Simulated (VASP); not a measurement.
## GaN: single point with r2SCAN

Crystal: GaN.

```
Ga N
1.0
     0.00000    2.10852    2.10852
     2.10852    0.00000    2.10852
     2.10852    2.10852    0.00000
Ga N
1 1
Direct
  0.00000 0.00000 0.00000
  0.50000 0.50000 0.50000
```

```
Program             : VASP 6.6.1
Task                : single point
Functional          : r2SCAN
Potentials or basis : VASP PAW PBE potentials, release 64 (Ga_d, N)
Cutoff              : 660 eV
k mesh              : 4 × 4 × 4
Occupations         : gaussian, width 0.01 eV
Spin                : no spin polarisation
```

```json
{
 "Pressure": "0.7 GPa",
 "Band gap on the k mesh": "1.26 eV, indirect (least direct gap 3.38 eV)"
}
```

Levels at points of the mesh, in eV from the valence-band top:
```csv
k point,band 6,band 7,band 8,band 9,band 10,band 11,band 12,band 13
"(0.00, 0.00, 0.00)",-14.25,-0.35,-0.35,-0.35,3.03,15.60,15.60,15.60
"(0.50, 0.00, 0.00)",-14.10,-8.26,0.00,0.00,5.53,9.96,9.96,10.58
"(0.50, 0.50, 0.00)",-11.41,-7.14,-2.98,-2.98,1.26,8.61,13.30,15.90
```

Wall time 22 s on 1 thread of AMD EPYC 7R13 Processor (Zen 3), on a shared host, peak memory 0.13 GiB.

Caveat: the k points lie up to 0.65 Å⁻¹ apart; the PAW data sets were made with another functional, which shifts forces and pressure a little. A k mesh can miss the band edges.
